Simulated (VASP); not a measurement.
LaZn2, 6 atoms in the cell. The structure is orthorhombic, space group Imma (No. 74). The conventional cell has a = 4.621 Å, b = 7.542 Å, c = 7.253 Å, α = 90.00°, β = 90.00°, γ = 90.00°. Within 4.1 Å of La (site symmetry mm2) lie 12 Zn at 3.11 to 3.43 Å and 4 La at 3.67 to 3.85 Å. Zn (site symmetry m) has 4 Zn at 2.58 to 2.73 Å and 6 La at 3.11 to 3.43 Å within 3.5 Å. 

```yaml
Program: VASP 6.6.1
Task: single point
Functional: PBEsol
Potentials_or_basis: VASP PAW PBE potentials, release 64 (La, Zn)
Cutoff: 500 eV
k_mesh: 8 × 8 × 8
Occupations: gaussian, width 0.05 eV
Spin: no spin polarisation
Dipole_correction: no
Further_INCAR_settings: ALGO = Normal; EDIFF = 1e-06; NBANDS = 44
```

Potentials or basis: VASP PAW PBE potentials, release 64 (La, Zn).

Command:

```sh
$ cat potpaw_PBE.64/La/POTCAR potpaw_PBE.64/Zn/POTCAR > POTCAR
$ mpirun -np 1 vasp_std > vasp.out
```

Hardware: 1 thread of Intel(R) Xeon(R) 6975P-C (Granite Rapids), with other jobs on the host.

Task: Estimate the wall time of this run.

Result: It took 7.5 min on 1 thread of Intel(R) Xeon(R) 6975P-C (Granite Rapids), with other jobs on the host, peak memory 0.56 GiB. Counts: scf iterations 17, k points 95.
